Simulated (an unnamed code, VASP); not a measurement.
## SnO2 in VASP and in the unnamed code

Contents of POSCAR:

```
SnO2
1.0
    1.5896794268      0.9178018400      4.7192108823
   -1.5896794268      0.9178018400      4.7192108823
    0.0000000000     -1.8356036800      4.7192108823
Sn O
1 2
Direct
    0.5000000000      0.5000000000      0.5000000000
    0.2371700000      0.2371700000      0.2371700000
    0.7628300000      0.7628300000      0.7628300000
```

The input INCAR.step1:

```
SYSTEM = SnO2
PREC = Accurate
ENCUT = 520
ISMEAR = 0
SIGMA = 0.01
LREAL = .False.
LASPH = .True.
NELM = 60
NBANDS = 20
GGA = PE
ALGO = Normal
EDIFF = 1E-4
LWAVE = .True.
LCHARG = .False.
```

File INCAR.step2:

```
SYSTEM = SnO2
PREC = Accurate
ENCUT = 520
EDIFF = 1E-6
ISMEAR = 0
SIGMA = 0.01
LREAL = .False.
LASPH = .True.
NELM = 60
ALGO = Normal
ISIF = 2
LWAVE = .False.
LCHARG = .True.
METAGGA = R2SCAN
LMIXTAU = .True.
LELF = .True.
LVHAR = .True.
NBANDS = 20
ISTART = 1
```

The input KPOINTS:

```
regular mesh
0
Gamma
  8 8 8
  0 0 0
```

Input for the unnamed code:

```yaml
crystal:
  lattice:
    - [1.5896794267868977, 0.9178018400234299, 4.719210882289988]
    - [-1.5896794267868977, 0.9178018400234299, 4.719210882289988]
    - [0.0, -1.8356036800468598, 4.719210882289988]
  atoms:
    - { symbol: Sn, position: [0.5, 0.5, 0.5] }
    - { symbol: O, position: [0.23717, 0.23717, 0.23717] }
    - { symbol: O, position: [0.76283, 0.76283, 0.76283] }
basis:
  ecutwfc: 600.0
kpoints:
  mp_grid:
    grid: [8, 8, 8]
hamiltonian:
  xc: r2scan
scf:
  convergence:
    dr2_threshold: 1.0e-10
  occupations:
    method: fixed
output:
  stress: true
```

Alike in both runs: task single point; functional r2SCAN; k mesh 8 × 8 × 8; no spin polarisation.

|  | VASP | unnamed code |
| --- | --- | --- |
| version | VASP 6.6.1 | unnamed code |
| potentials or method | VASP PAW PBE potentials, release 64 (Sn_d, O), cutoff 520 eV | plane waves, PAW |
| occupations | gaussian, width 0.01 eV | fixed |
| valence electrons in the cell | 26 | 26 |

The unnamed code gave:

| Quantity | Value |
| --- | --- |
| pressure (GPa) | 0.7 |
| traceless stress, the component that is largest in VASP (GPa) | -2.24 |

Question: Estimate VASP's values.

Answer: Pressure (GPa): 1.8; traceless stress, the component that is largest in VASP (GPa): -2.90.

VASP's potentials were made for PBE, not for r2SCAN.

Run times:

|  | VASP | unnamed code |
| --- | --- | --- |
| wall time | not given | 6.8 s |
| run on | 1 core | 1 thread |
| processor | Intel Xeon Platinum 8559C (Emerald Rapids) | Intel Xeon at 2.3 GHz |
| launch command | `mpirun -np 1 vasp_std > vasp.out` | not recorded |

Each run was timed once on a shared host, so it is rough. A run may also have computed things that aren't shown. The unnamed code was a development build. These times show the scale of the cost.
